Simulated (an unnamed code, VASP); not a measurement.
# CO2: VASP beside the unnamed code

```
O C
1.0
    -1.97473    1.97473    3.01406
     1.97473   -1.97473    3.01406
     1.97473    1.97473   -3.01406
O C
4 2
Direct
  0.87500 0.95980 0.58480
  0.37500 0.29020 0.41520
  0.04020 0.62500 0.91520
  0.70980 0.12500 0.08480
  0.00000 0.00000 0.00000
  0.75000 0.25000 0.50000
```

Alike in both runs: functional HSE06; k mesh 6 × 6 × 6; occupations fermi-dirac, width 0.05 eV; no spin polarisation.

|  | VASP | unnamed code |
| --- | --- | --- |
| version | VASP 6.6.1 | unnamed code |
| potentials or method | VASP PAW PBE potentials, release 64 (O, C) | unnamed-code PAW |
| plane-wave cutoff (eV) | 520 | 420 |
| valence electrons in the cell | 32 | 32 |
| task | single point | band structure |

```csv
,VASP,unnamed code,unnamed code less VASP
gap on the k mesh at the Fermi level (eV),9.83,9.89,+0.067
least direct gap on the mesh (eV),10.17,10.22,+0.045
pressure (GPa),-9.9,-11.7,-1.81
"traceless stress, the component that is largest in VASP (GPa)",0.11,0.25,+0.138
rms of the force components (eV/Å),0.276,0.322,+0.0462
```

Atom by atom the forces differ by 0.046 eV/Å (rms over components). The functional is the same, so the differences come from potentials, cutoffs and numerics.

How long it took:

- unnamed code: 94 s of wall time on 1 NVIDIA H100 GPU, with 2 threads of an AMD EPYC 7R13 (Zen 3).

Each time is that of a single run on a shared host, so it is rough. A time includes anything else that the run computed. The unnamed code was a development build. These times show the scale of the cost.
